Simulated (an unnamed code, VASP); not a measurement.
## Two plane-wave programs on Ag2O

The input INCAR:

```
SYSTEM = Ag2O
ALGO     = Normal         ! electronic algorithm
EDIFF    = 1E-6           ! SCF threshold, eV
ENCUT    = 600            ! plane-wave cutoff, eV
GGA      = PE             ! functional
GGA_COMPAT= .FALSE.      
ISIF     = 2              ! what is computed and relaxed
ISMEAR   = -1             ! smearing method
LASPH    = .TRUE.         ! aspherical terms in the spheres
LCHARG   = .FALSE.        ! write CHGCAR
LREAL    = .FALSE.        ! projectors in reciprocal space
LWAVE    = .FALSE.        ! write WAVECAR
NBANDS   = 37             ! bands
NELM     = 120            ! most SCF steps
PREC     = Accurate       ! precision mode
SIGMA    = 0.02           ! smearing width, eV
```

File KPOINTS:

```
k-points
0
G
  4 4 4
  0 0 0
```

File POSCAR:

```
Ag2O
1.0
    4.7635260760      0.0000000000      0.0000000000
    0.0000000000      4.7635260760      0.0000000000
    0.0000000000      0.0000000000      4.7635260760
Ag O
4 2
Direct
    0.2500000000      0.2500000000      0.2500000000
    0.2500000000      0.7500000000      0.7500000000
    0.7500000000      0.7500000000      0.2500000000
    0.7500000000      0.2500000000      0.7500000000
    0.0000000000      0.0000000000      0.0000000000
    0.5000000000      0.5000000000      0.5000000000
```

Input for the unnamed code:

```yaml
crystal:
  lattice:
    - [4.763526076, 0.0, 0.0]
    - [0.0, 4.763526076, 0.0]
    - [0.0, 0.0, 4.763526076]
  atoms:
    - { symbol: Ag, position: [0.25, 0.25, 0.25] }
    - { symbol: Ag, position: [0.25, 0.75, 0.75] }
    - { symbol: Ag, position: [0.75, 0.75, 0.25] }
    - { symbol: Ag, position: [0.75, 0.25, 0.75] }
    - { symbol: O, position: [0.0, 0.0, 0.0] }
    - { symbol: O, position: [0.5, 0.5, 0.5] }
kpoints:
  mp_grid: { grid: [4, 4, 4] }
hamiltonian:
  xc: pbe
scf:
  occupations: { method: fermi_dirac, width: 0.02 }
  n_extra_bands: 5
output:
  forces: true
  stress: true
  eigenvalues: true
```

Alike in both runs: task single point; functional PBE; k mesh 4 × 4 × 4; occupations fermi-dirac, width 0.02 eV; no spin polarisation.

|  | VASP | unnamed code |
| --- | --- | --- |
| version | VASP 6.6.1 | unnamed code |
| potentials or method | VASP PAW PBE potentials, release 64 (Ag, O) | plane waves, PAW |
| plane-wave cutoff (eV) | 600 | 420 |
| valence electrons in the cell | 56 | 88 |

The unnamed code gave:

- pressure (GPa): 2.4

Which values does VASP return?

Pressure (GPa): 2.2.

With one functional, cell and mesh, what is left measures potentials, basis and numerics. VASP's potentials hold 56 valence electrons a cell and the unnamed code's 88, so a difference there can come from the potentials and not from the codes.

How long it took:

- unnamed code: 1.3 s of wall time on 2 threads of an Arm Neoverse V2, started by `dft run input.yaml --threads 2 --pin off --max-ram 3686MiB --backend cpu --events-out ev --progress --plain --runs-dir out`.

Each run was timed once on a host shared with other jobs, which can slow it. A time includes anything else that the run computed. The unnamed code was a development build.
